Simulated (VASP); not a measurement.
**BAs: single point with HSE06**

The system is BAs.

```
B As
1.0
     0.00000    2.39187    2.39187
     2.39187    0.00000    2.39187
     2.39187    2.39187    0.00000
B As
1 1
Direct
  0.00000 0.00000 0.00000
  0.25000 0.25000 0.25000
```

```yaml
Program: VASP 6.6.1
Task: single point
Functional: HSE06
Potentials_or_basis: VASP PAW PBE potentials, release 64 (B, As)
Cutoff: 420 eV
k_mesh: 4 × 4 × 4
Occupations: gaussian, width 0.01 eV
Spin: no spin polarisation
Dipole_correction: no
Grid_for_exact_exchange_PRECFOCK: Normal
Further_INCAR_settings: ALGO = Normal; EDIFF = 1e-06; NBANDS = 11
Share_of_exact_exchange: 0.25
Screening_parameter: 0.2079 1/Å
```

The pressure is -0.6 GPa and the band gap on the k mesh is 2.12 eV (least direct gap 4.14 eV).

Levels at points of the mesh, in eV from the valence-band top:
```csv
k point,band 1,band 2,band 3,band 4,band 5,band 6,band 7,band 8
"(0.00, 0.00, 0.00)",-16.88,0.00,0.00,0.00,4.14,4.14,4.14,5.88
"(0.50, 0.00, 0.00)",-13.71,-9.63,-1.98,-1.98,3.59,5.71,5.71,10.04
"(0.50, 0.50, 0.00)",-12.21,-9.42,-4.43,-4.43,2.12,2.19,12.93,12.93
```

It took 63 s on 1 thread of Intel Xeon 8481C, with other jobs on the host, peak memory 0.24 GiB.

Caveat: the k points lie up to 0.57 Å⁻¹ apart; the PAW data sets were made with another functional, which shifts forces and pressure a little. A k mesh can miss the band edges.
